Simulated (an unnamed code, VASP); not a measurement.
# One calculation of V3F, two programs

```
F V
1.0
     2.63915    4.57115    0.00000
    -2.63915    4.57115    0.00000
     0.00000   -3.04743    4.87326
F V
2 6
Cartesian
  0.0000 0.0000 0.0000
  0.0000 3.0474 2.4366
  -0.8445 4.5712 3.6549
  -0.8973 1.5542 3.6549
  1.7418 3.0170 3.6549
  0.8445 1.5237 1.2183
  0.8973 4.5407 1.2183
  -1.7418 3.0779 1.2183
```

Alike in both runs: task single point; functional r2SCAN; k mesh 4 × 4 × 4; occupations gaussian, width 0.0143 eV; no spin polarisation.

|  | VASP | unnamed code |
| --- | --- | --- |
| version | VASP 6.6.1 | unnamed code |
| potentials or method | VASP PAW PBE potentials, release 64 (F, V_sv), cutoff 520 eV | PAW plane waves |
| valence electrons in the cell | 92 | 92 |

```csv
,VASP,unnamed code,unnamed code less VASP
gap on the k mesh at the Fermi level (eV),none,none,-
pressure (GPa),-21.5,-22.0,-0.44
"traceless stress, the component that is largest in VASP (GPa)",1.71,1.74,+0.024
rms of the force components (eV/Å),0.365,0.349,-0.0162
```

VASP's potentials were made for PBE, not for r2SCAN. Atom by atom the forces differ by 0.016 eV/Å (rms over components). A gap of «none» marks a metal or a gap that the smearing closes. The unnamed code's warnings: structure snapped to symmetry.

The k mesh is coarse, so the values compare programs but aren't converged.

Run times:

|  | VASP | unnamed code |
| --- | --- | --- |
| wall time | not given | 14 s |
| run on | 1 core | 1 thread |
| processor | Intel Xeon 6975P-C (Granite Rapids) | Intel Xeon 6975P-C (Granite Rapids) |
| launch command | `mpirun -np 1 vasp_std > vasp.out` | `dft run input.yaml --threads 1 --pin off --max-ram 2560MiB --backend cpu --events-out ev --progress --plain --runs-dir out` |

Each run was timed once on a shared host, so it is rough. A run may also have computed things that aren't shown. The unnamed code was a development build. These times show the scale of the cost.
